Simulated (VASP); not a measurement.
Ir4Pt3: single point with PBE

Crystal: Ir4Pt3.

```
Ir Pt
1.0
    -3.58422    3.58422    2.50693
     3.58422   -3.58422    2.50693
     3.58422    3.58422   -2.50693
Ir Pt
4 3
Direct
  0.50000 0.50000 0.50000
  0.00000 0.00000 0.50000
  0.50000 0.00000 0.00000
  0.00000 0.50000 0.00000
  0.75000 0.25000 0.50000
  0.25000 0.75000 0.50000
  0.50000 0.50000 0.00000
```

The cell was generated, and may not be a known phase.

```yaml
Program: VASP 6.6.1
Task: single point
Functional: PBE
Potentials_or_basis: VASP PAW PBE potentials, release 64 (Ir, Pt)
Cutoff: 500 eV
k_mesh: 4 × 4 × 4
Occupations: gaussian, width 0.2 eV
Spin: no spin polarisation
Dipole_correction: no
Further_INCAR_settings: ALGO = Normal; EDIFF = 1e-06; NBANDS = 42
```

```
Pressure               : 0.2 GPa
Band gap on the k mesh : zero (bands 33 and 34 overlap by 1.24 eV)
```

Stress tensor (GPa, compression positive):
```
0.09 0.00 0.00
0.00 0.09 0.00
0.00 0.00 0.29
```

Levels at points of the mesh, in eV from the Fermi level:
```csv
k point,band 28,band 29,band 30,band 31,band 32,band 33,band 34,band 35,band 36,band 37
"(0.00, 0.00, 0.00)",-0.70,-0.40,-0.40,0.35,0.44,0.44,1.12,1.12,1.48,1.48
"(0.50, 0.00, 0.00)",-1.09,-1.06,-1.02,-1.00,-0.86,-0.82,-0.69,-0.69,-0.19,0.52
"(0.50, 0.50, 0.00)",-1.07,-1.00,-0.48,0.14,0.21,0.35,0.46,1.13,1.37,1.71
"(0.50, 0.50, 0.50)",-1.04,-0.88,-0.88,-0.45,-0.15,0.05,0.31,0.32,0.36,0.58
```

Wall time 81 s on 1 thread of Intel Xeon 8481C, on a shared host, peak memory 0.29 GiB.

Caveat: the k points lie up to 0.38 Å⁻¹ apart, too coarse for converged energies and pressures of a metal; spin-orbit coupling is left out, which moves the levels of the heavy elements.
